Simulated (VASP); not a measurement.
# LaH (Fm-3m) in VASP: further runs, part 2 of 2

VASP 6.6.1.

**4. Relaxation of cell and atoms, PBE**

This run uses another cell than the first one, of 18.31 Å³/atom.

INCAR reads:

```
PREC = Accurate
ENCUT = 600
EDIFF = 1E-6
ISMEAR = 0
SIGMA = 0.1
LREAL = F
LASPH = T
NELM = 60
ALGO = Normal
ISIF = 3
LWAVE = F
LCHARG = F
GGA = PE
IBRION = 2
NSW = 100
EDIFFG = -0.01
```

KPOINTS reads:

```
regular mesh
0
Gamma
  14 14 14
```

POSCAR reads:

```
LaH
1.0
    0.0000000000      2.6358098879      2.6358098879
    2.6358098879      0.0000000000      2.6358098879
    2.6358098879      2.6358098879      0.0000000000
La H
1 1
Direct
    0.0000000000      0.0000000000      0.0000000000
    0.5000000000      0.5000000000      0.5000000000
```

Potentials or basis: VASP PAW PBE potentials, release 64 (La, H).

On the command line:

```bash
$ cat potpaw_PBE.64/La/POTCAR potpaw_PBE.64/H/POTCAR > POTCAR
$ mpirun -np 1 vasp_std > vasp.out
```

OUTCAR:

```text
PREC = Accurate
   ENCUT = 600
   EDIFF = 1E-6
   ISMEAR = 0
   LREAL = F
   LASPH = T
   NELM = 60
   ISIF = 3
   GGA = PE
   IBRION = 2
   NSW = 100
   EDIFFG = -0.01

 ion  position               nearest neighbor table
   1  0.000  0.000  0.000-
   2  0.500  0.500  0.500-

  LATTYP: Found a face centered cubic cell.
 ALAT       =     5.2716197758

  Lattice vectors:

 A1 = (   0.0000000000,   2.6358098879,   2.6358098879)
 A2 = (   2.6358098879,   0.0000000000,   2.6358098879)
 A3 = (   2.6358098879,   2.6358098879,   0.0000000000)

Analysis of symmetry for initial positions (statically):
=====================================================================
 Subroutine PRICEL returns:
 Original cell was already a primitive cell.

 Routine SETGRP: Setting up the symmetry group for a
 face centered cubic supercell.

 Subroutine GETGRP returns: Found 48 space group operations
 (whereof 48 operations were pure point group operations)
 out of a pool of 48 trial point group operations.

The static configuration has the point symmetry O_h .

Analysis of symmetry for dynamics (positions and initial velocities):
=====================================================================
 Subroutine PRICEL returns:
 Original cell was already a primitive cell.

 Routine SETGRP: Setting up the symmetry group for a
 face centered cubic supercell.

 Subroutine GETGRP returns: Found 48 space group operations
 (whereof 48 operations were pure point group operations)
 out of a pool of 48 trial point group operations.

The dynamic configuration has the point symmetry O_h .

 Subroutine INISYM returns: Found 48 space group operations
 (whereof 48 operations are pure point group operations),
 and found     1 'primitive' translations

----------------------------------------------------------------------------------------

                                     Primitive cell

  volume of cell :      36.6245

  direct lattice vectors                    reciprocal lattice vectors
     0.000000000  2.635809888  2.635809888    -0.189695016  0.189695016  0.189695016
     2.635809888  0.000000000  2.635809888     0.189695016 -0.189695016  0.189695016
     2.635809888  2.635809888  0.000000000     0.189695016  0.189695016 -0.189695016

  length of vectors
     3.727598091  3.727598091  3.727598091     0.328561406  0.328561406  0.328561406

  position of ions in fractional coordinates (direct lattice)
     0.000000000  0.000000000  0.000000000
     0.500000000  0.500000000  0.500000000

  ion indices of the primitive-cell ions
   primitive index   ion index
                 1           1
                 2           2

[... 108 lines left out ...]
 NGX is ok and might be reduce to    30

--------------------------------------- Ionic step        1  -------------------------------------------

 number of electron      12.0000000 magnetization

 Free energy of the ion-electron system (eV)
  ---------------------------------------------------
  ext. energy  EPLUGINS =         0.00000000
  ---------------------------------------------------
  free energy    TOTEN  =        -9.13709058 eV

  energy without entropy =       -9.13263362  energy(sigma->0) =       -9.13486210

------------------------ aborting loop because EDIFF is reached ----------------------------------------

  FORCE on cell =-STRESS in cart. coord.  units (eV):
  Direction    XX          YY          ZZ          XY          YZ          ZX
  --------------------------------------------------------------------------------------
  -------------------------------------------------------------------------------------
  Total       -0.0545309     -0.0545309     -0.0545309     -0.0000000     -0.0000000     -0.0000000
  in kB       -2.3855078     -2.3855078     -2.3855078     -0.0000000     -0.0000000     -0.0000000
  external PRESSURE =      -2.3855078 kB  Pullay stress =       0.0000000 kB

 VOLUME and BASIS-vectors are now :
 -----------------------------------------------------------------------------
  energy-cutoff  :      600.00
  volume of cell :       36.62
      direct lattice vectors                 reciprocal lattice vectors
     0.000000000  2.635809888  2.635809888    -0.189695016  0.189695016  0.189695016
     2.635809888  0.000000000  2.635809888     0.189695016 -0.189695016  0.189695016
     2.635809888  2.635809888  0.000000000     0.189695016  0.189695016 -0.189695016

 POSITION                                       TOTAL-FORCE (eV/Angst)
 -----------------------------------------------------------------------------------
      0.00000      0.00000      0.00000         0.000000     -0.000000      0.000000
      2.63581      2.63581      2.63581        -0.000000      0.000000     -0.000000
 -----------------------------------------------------------------------------------
    total drift:                               -0.000000      0.000000      0.000000

  FREE ENERGIE OF THE ION-ELECTRON SYSTEM (eV)
  ---------------------------------------------------
  free  energy   TOTEN  =        -9.1370905830 eV

  energy  without entropy=       -9.1326336203  energy(sigma->0) =       -9.13486210

--------------------------------------- Ionic step        2  -------------------------------------------

 number of electron      12.0000000 magnetization

 Free energy of the ion-electron system (eV)
  ---------------------------------------------------
  ext. energy  EPLUGINS =         0.00000000
  ---------------------------------------------------
  free energy    TOTEN  =        -9.13721855 eV

  energy without entropy =       -9.13276746  energy(sigma->0) =       -9.13499301

 E-fermi :   8.6057     XC(G=0): -10.0474

 val. band max:        8.5659000492   @ k =   0.2143   0.0714   0.0000
 cond. band min:       8.6094283658   @ k =  -0.1429   0.1429   0.0000
 fundamental gap:      0.0435283166
 Fermi energy:         8.6056533008

 k-point     1 :       0.0000    0.0000    0.0000
  band No.  band energies     occupation
      1     -24.3544      2.00000
      2      -7.3083      2.00000
      3      -7.3083      2.00000
      4      -7.3083      2.00000
      5       2.4918      2.00000
      6       9.8353      0.00000
      7       9.8806      0.00000
      8       9.8806      0.00000
      9       9.8806      0.00000
     10      10.2616      0.00000
[... 287 lines left out ...]
 k-point    24 :       0.2857    0.1429    0.0000
  band No.  band energies     occupation
      1     -24.2259      2.00000
      2      -8.1414      2.00000
      3      -7.5119      2.00000
      4      -7.4965      2.00000
      5       3.7853      2.00000
      6       8.1535      2.00000
      7       8.9878      0.00000
      8      10.0584      0.00000
      9      10.2146      0.00000
     10      10.4303      0.00000

 [... further k-points ...]

------------------------ aborting loop because EDIFF is reached ----------------------------------------

  FORCE on cell =-STRESS in cart. coord.  units (eV):
  Direction    XX          YY          ZZ          XY          YZ          ZX
  --------------------------------------------------------------------------------------
  -------------------------------------------------------------------------------------
  Total       -0.0087352     -0.0087352     -0.0087352     -0.0000000     -0.0000000      0.0000000
  in kB       -0.3836438     -0.3836438     -0.3836438     -0.0000000     -0.0000000      0.0000000
  external PRESSURE =      -0.3836438 kB  Pullay stress =       0.0000000 kB

 VOLUME and BASIS-vectors are now :
 -----------------------------------------------------------------------------
  energy-cutoff  :      600.00
  volume of cell :       36.48
      direct lattice vectors                 reciprocal lattice vectors
    -0.000000000  2.632342856  2.632342856    -0.189944862  0.189944862  0.189944862
     2.632342856 -0.000000000  2.632342856     0.189944862 -0.189944862  0.189944862
     2.632342856  2.632342856 -0.000000000     0.189944862  0.189944862 -0.189944862

 POSITION                                       TOTAL-FORCE (eV/Angst)
 -----------------------------------------------------------------------------------
      2.63234      2.63234     -0.00000         0.000000     -0.000000     -0.000000
      2.63234      2.63234      2.63234         0.000000      0.000000      0.000000
 -----------------------------------------------------------------------------------
    total drift:                                0.000000      0.000000      0.000000

  FREE ENERGIE OF THE ION-ELECTRON SYSTEM (eV)
  ---------------------------------------------------
  free  energy   TOTEN  =        -9.1372185495 eV

  energy  without entropy=       -9.1327674631  energy(sigma->0) =       -9.13499301

 reached required accuracy - stopping structural energy minimisation
```

OSZICAR:

```text
N       E                     dE             d eps       ncg     rms          rms(c)
DAV:   1     0.107109920842E+03    0.10711E+03   -0.49186E+03  2080   0.190E+03
DAV:   2    -0.307144226068E+01   -0.11018E+03   -0.10837E+03  3192   0.224E+02
DAV:   3    -0.891393255958E+01   -0.58425E+01   -0.56477E+01  2786   0.886E+01
[... 13 lines left out ...]
DAV:   3    -0.913721037329E+01    0.14396E-03   -0.88221E-04  4106   0.310E-01    0.180E-02
DAV:   4    -0.913721387227E+01   -0.34990E-05   -0.31574E-05  4030   0.654E-02    0.837E-03
DAV:   5    -0.913721702401E+01   -0.31517E-05   -0.68457E-06  3544   0.249E-02    0.480E-03
DAV:   6    -0.913721851782E+01   -0.14938E-05   -0.19486E-06  3974   0.193E-02    0.341E-04
DAV:   7    -0.913721854955E+01   -0.31728E-07   -0.18963E-08  1554   0.138E-03
   2 F= -.91372185E+01 E0= -.91349930E+01  d E =-.127967E-03
```

CONTCAR:

```text
LaH
   1.00000000000000
    -0.0000000000000000    2.6323428564002702    2.6323428564002702
     2.6323428564002702   -0.0000000000000000    2.6323428564002702
     2.6323428564002702    2.6323428564002702   -0.0000000000000000
  La              H
     1     1
Direct
     0.0000000000000000    0.0000000000000000    1.0000000000000000
     0.5000000000000000    0.5000000000000000    0.5000000000000000

  0.00000000E+00  0.00000000E+00  0.00000000E+00
  0.00000000E+00  0.00000000E+00  0.00000000E+00
```

Run time: 46 s. Hardware: 1 thread of Intel Xeon 6975P-C (Granite Rapids), shared host; peak memory 0.23 GiB.

What came out:

| Property | Result |
| --- | --- |
| Free energy | -9.1372 eV |
| Relaxed volume | 18.24 Å³/atom |
| Relaxed cell | a = 3.723 Å, b = 3.723 Å, c = 3.723 Å, α = 60.00°, β = 60.00°, γ = 60.00° |
| Space group after relaxing (to 0.1 Å) | Fm-3m (No. 225) |
| Energy gained by relaxing | 0.1 meV/atom |
| Ionic steps | 2 |
| Pressure after relaxing | 0.0 GPa |
| Band gap on the k mesh | zero (bands 6 and 7 overlap by 1.37 eV) |

The path:
| step | energy change (eV) | largest force (eV/Å) | pressure (GPa) | volume (Å³) |
| --- | --- | --- | --- | --- |
| 1 | 0.0000 | 0.0000 | -0.24 | 36.62 |
| 2 | -0.0001 | 0.0000 | -0.04 | 36.48 |

Final structure:
```
CELL_PARAMETERS angstrom
0.00000 2.63234 2.63234
2.63234 0.00000 2.63234
2.63234 2.63234 0.00000
ATOMIC_POSITIONS crystal
La 0.00000 0.00000 0.00000
H 0.50000 0.50000 0.50000
```

Caveat: spin-orbit coupling is left out, which moves the levels of the heavy elements.

**5. Overview**

| task | cell | k mesh | cutoff (eV) | smearing | gap on the mesh (eV) | pressure (GPa) |
| --- | --- | --- | --- | --- | --- | --- |
| single point | a = 3.721 Å, angles 60.0°, 2 atoms, atomic positions A | 16 × 16 × 16 | 520 | gaussian 0.1 eV | none | -0.1 |
| single point | a = 3.723, b = 6.448, c = 6.448 Å, angles 109.5, 90.0, 90.0°, 8 atoms, atomic positions B | 6 × 4 × 4 | 520 | gaussian 0.2 eV | none | 0.0 |
| relaxation of cell and atoms | relaxed from a = 3.728 Å, angles 60.0°, 2 atoms, atomic positions A | 14 × 14 × 14 | 600 | gaussian 0.1 eV | none | 0.0 |

Alike in all rows: level PBE; potentials or basis VASP PAW PBE potentials, release 64 (La, H); no spin polarisation.

Caveats: spin-orbit coupling is left out, which moves the levels of the heavy elements.

Absolute energies hang on the potentials; compare differences alone.

The gap in the log of VASP goes by the Fermi energy; the results here count the filled bands.